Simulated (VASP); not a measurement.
Wanted: the native input for a VASP 6.6.1 run.

```yaml
Task: single point
Functional: LDA
Potentials_or_basis: VASP PAW LDA potentials, release 64 (Pb_d)
Cutoff: 520 eV
k_mesh: 13 × 13 × 13
Occupations: fermi-dirac, width 0.05 eV
Spin: no spin polarisation
Dipole_correction: no
Further_INCAR_settings: ALGO = Normal; EDIFF = 1e-06; NBANDS = 13
```

The structure of Pb lies in POSCAR:

```
Pb
1.0
    0.0000000000      2.5699106384      2.5699106384
    2.5699106384      0.0000000000      2.5699106384
    2.5699106384      2.5699106384      0.0000000000
Pb
1
Direct
    0.0000000000      0.0000000000      0.0000000000
```

The input as run:

INCAR

```
SYSTEM = Pb
PREC     = Accurate       ! precision mode
ENCUT    = 520            ! plane-wave cutoff, eV
EDIFF    = 1E-6           ! SCF threshold, eV
ISMEAR   = -1             ! smearing method
SIGMA    = 0.05           ! smearing width, eV
LREAL    = .FALSE.        ! projectors in reciprocal space
LASPH    = .TRUE.         ! aspherical terms in the spheres
NELM     = 100            ! most SCF steps
ALGO     = Normal         ! electronic algorithm
ISIF     = 2              ! what is computed and relaxed
LWAVE    = .FALSE.        ! write WAVECAR
LCHARG   = .FALSE.        ! write CHGCAR
GGA      = CA             ! functional
NBANDS   = 13             ! bands
```

KPOINTS

```
regular mesh
0
G
  13 13 13
  0 0 0
```

Potentials or basis: VASP PAW LDA potentials, release 64 (Pb_d).

Launch:

```bash
$ cat potpaw_LDA.64/Pb_d/POTCAR > POTCAR
$ mpirun -np 1 vasp_std > vasp.out
```

Results of the run:

```json
{"Pressure": "-5.5 GPa", "Band gap on the k mesh": "zero (bands 7 and 8 overlap by 7.93 eV)"}
```

Caveat: the cell stands under tension; spin-orbit coupling is left out, which moves the levels of the heavy elements.

Wall time 13 s on 1 thread of Intel(R) Xeon(R) 6975P-C (Granite Rapids), with other jobs on the host, peak memory 0.16 GiB.
